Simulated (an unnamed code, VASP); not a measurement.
## SrO in VASP and in the unnamed code

Contents of POSCAR:

```
SrO
1.0
    0.0000000000      2.4877905466      2.6332878515
    2.4877905466      0.0000000000      2.6332878515
    2.4877905466      2.4877905466      0.0000000000
Sr O
1 1
Direct
    0.5000000000      0.5000000000      0.5000000000
    0.0000000000      0.0000000000      0.0000000000
```

INCAR.step1

```
ALGO = Normal ; EDIFF = 1E-5
ENCUT = 520 ; GGA = PE
ISIF = 2 ; ISMEAR = 0
LASPH = T ; LCHARG = F
LREAL = F ; LWAVE = T
NBANDS = 15 ; NELM = 60
PREC = Accurate ; SIGMA = 0.01
```

Contents of INCAR.step2:

```
ALGO = Normal ; EDIFF = 1E-6
ENCUT = 520 ; GGA = PE
HFSCREEN = 0.2079 ; ISIF = 2
ISMEAR = 0 ; ISTART = 1
LASPH = T ; LCHARG = F
LHFCALC = T ; LREAL = F
LWAVE = F ; NBANDS = 15
NELM = 60 ; PREC = Accurate
PRECFOCK = Normal ; SIGMA = 0.01
```

Contents of KPOINTS:

```
k-points
0
Gamma
  6 6 6
```

Input for the unnamed code:

```yaml
crystal:
  lattice:
    - [0.0, 2.4877905466, 2.6332878515]
    - [2.4877905466, 0.0, 2.6332878515]
    - [2.4877905466, 2.4877905466, 0.0]
  atoms:
    - { symbol: Sr, position: [0.5, 0.5, 0.5] }
    - { symbol: O, position: [0.0, 0.0, 0.0] }
kpoints:
  mp_grid: { grid: [6, 6, 6] }
  band_path:
    path:
      - [0.0, 0.0, 0.0]
      - [0.5, 0.0, 0.5]
      - [0.625, 0.25, 0.625]
      - [0.375, 0.375, 0.75]
      - [0.5, 0.5, 0.5]
      - [0.5, 0.25, 0.75]
      - [0.0, 0.5, 0.5]
    npoints: 1
hamiltonian:
  xc: hse06
scf:
  occupations: { method: fixed }
  n_extra_bands: 4
output:
  forces: true
  stress: true
  eigenvalues: true
  write_density: true
  write_potential: true
  elf: true
  volumetric_format: npy
```

Change from the starting cell: epitaxial_xy strain -3.6%.

Alike in both runs: task single point; functional HSE06; k mesh 6 × 6 × 6; no spin polarisation.

```csv
,VASP,unnamed code
version,VASP 6.6.1,unnamed code
potentials or method,"VASP PAW PBE potentials, release 64 (Sr_sv, O)","plane waves, PAW"
plane-wave cutoff (eV),520,420
occupations,"gaussian, width 0.01 eV",fixed
valence electrons in the cell,16,16
```

```tsv
	VASP	unnamed code	unnamed code less VASP
gap on the k mesh at the Fermi level (eV)	4.61	4.67	+0.059
pressure (GPa)	6.5	5.8	-0.70
traceless stress, the component that is largest in VASP (GPa)	-6.04	-5.73	+0.310
```

The unnamed code's warnings: stress exchange threshold loose, stress scf threshold loose.

Run times:

|  | VASP | unnamed code |
| --- | --- | --- |
| wall time | not given | 14 s |
| run on | 1 core | 4 threads |
| processor | virtual AMD Turin | Arm Neoverse V1 |
| launch command | `mpirun -np 1 vasp_std > vasp.out` | `dft run input.yaml --threads 4 --pin off --max-ram 5529MiB --backend cpu --events-out ev --progress --plain --runs-dir out` |

Each time is that of a single run on a host shared with other jobs, which can slow it. A run may also have computed things that aren't shown. The unnamed code was a development build. These times show the scale of the cost.
